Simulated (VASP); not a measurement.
A run of VASP 6.6.1:

INCAR

```
  ALGO = Normal
  EDIFF = 1E-6
  ENCUT = 520
  GGA = PE
  GGA_COMPAT = F
  ISIF = 2
  ISMEAR = 0
  LASPH = T
  LCHARG = F
  LREAL = F
  LWAVE = F
  NBANDS = 22
  NELM = 120
  NELMDL = -8
  PREC = Accurate
  SIGMA = 0.01
```

Contents of KPOINTS:

```
k-points
0
Gamma
  1 1 1
```

File POSCAR:

```
RaH6C2
1.0
   10.8100000000      0.0000000000      0.0000000000
    0.0000000000     11.8100000000      0.0000000000
    0.0000000000      0.0000000000     14.9500000000
Ra C H
1 2 6
Direct
    0.4686272000      0.3810330200      0.5083953200
    0.4957437600      0.5301896700      0.6484066900
    0.4952775200      0.5298704500      0.3682120400
    0.4198334900      0.5257383600      0.6989986600
    0.5834514300      0.5175910200      0.6866822700
    0.4978584600      0.6193759500      0.6239852800
    0.4162812200      0.5904623200      0.3632568600
    0.5793894500      0.5835537700      0.3770361200
    0.5038908400      0.4893691800      0.3010033400
```

Potentials or basis: VASP PAW PBE potentials, release 64 (Ra_sv, C, H).

Run with:

```console
$ cat potpaw_PBE.64/Ra_sv/POTCAR potpaw_PBE.64/C/POTCAR potpaw_PBE.64/H/POTCAR > POTCAR
$ mpirun -np 1 vasp_gam > vasp.out
```

Hardware: 1 thread of AMD EPYC 7R43 64-Core Processor (Zen 3), on a shared host.

**Question.** Estimate the wall time of this run.

**Answer.** Wall time 4.9 min on 1 thread of AMD EPYC 7R43 64-Core Processor (Zen 3), on a shared host, peak memory 1.3 GiB. Counts: scf iterations 30, k points 1.
